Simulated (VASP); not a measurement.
Set up this calculation in VASP 6.6.1, as the native input.

| Quantity | Value |
| --- | --- |
| Task | single point |
| Functional | r2SCAN |
| Potentials or basis | VASP PAW PBE potentials, release 64 (Bi_d) |
| Cutoff | 520 eV |
| k mesh | 6 × 6 × 9 |
| Occupations | fermi-dirac, width 0.05 eV |
| Spin | no spin polarisation |
| Dipole correction | no |
| Further INCAR settings | ALGO = Normal; EDIFF = 1e-06; NBANDS = 22 |

The system is Bi.

```xyz
2
Lattice="3.2457 -2.9413 0.0571 3.2457 2.9413 0.0571 -1.1215 0.0000 3.0161" Properties=species:S:1:pos:R:3 pbc="T T T"
Bi    3.9176    0.0000    2.6387
Bi    1.4522    0.0000    0.4916
```

One way to write it, as run:

POSCAR

```
Bi
1.0
    3.2456536570     -2.9413202267      0.0570854531
    3.2456536570      2.9413202267      0.0570854531
   -1.1215244416      0.0000000000      3.0161191612
Bi
2
Direct
    0.7497645844      0.7497645844      0.8464878440
    0.2502354156      0.2502354156      0.1535121560
```

INCAR.step1

```
PREC = Accurate
ENCUT = 520
ISMEAR = -1
SIGMA = 0.05
LREAL = F
LASPH = T
NELM = 80
NBANDS = 22
GGA = PE
ALGO = Normal
EDIFF = 1E-4
LWAVE = T
LCHARG = F
```

INCAR.step2

```
PREC = Accurate
ENCUT = 520
EDIFF = 1E-6
ISMEAR = -1
SIGMA = 0.05
LREAL = F
LASPH = T
NELM = 80
ALGO = Normal
ISIF = 2
LWAVE = F
LCHARG = F
METAGGA = R2SCAN
LMIXTAU = T
NBANDS = 22
ISTART = 1
```

KPOINTS

```
regular mesh
0
Gamma
  6 6 9
```

Potentials or basis: VASP PAW PBE potentials, release 64 (Bi_d).

Launch:

```console
$ cat potpaw_PBE.64/Bi_d/POTCAR > POTCAR
$ cp INCAR.step1 INCAR
$ mpirun -np 1 vasp_std > vasp.out
$ cp INCAR.step2 INCAR
$ mpirun -np 1 vasp_std > vasp.out
```

It gave:

| Item | Value |
| --- | --- |
| Pressure | 10.0 GPa |
| Largest force | 0.004 eV/Å |
| Band gap on the k mesh | zero (bands 15 and 16 overlap by 5.87 eV) |

Caveat: the cell stands under pressure; the PAW data sets were made with another functional, which shifts forces and pressure a little; spin-orbit coupling is left out, which moves the levels of the heavy elements.

Run time: 4 min on 1 thread of AMD EPYC 9R45 96-Core Processor (Zen 5) (shared host), peak memory 0.21 GiB.
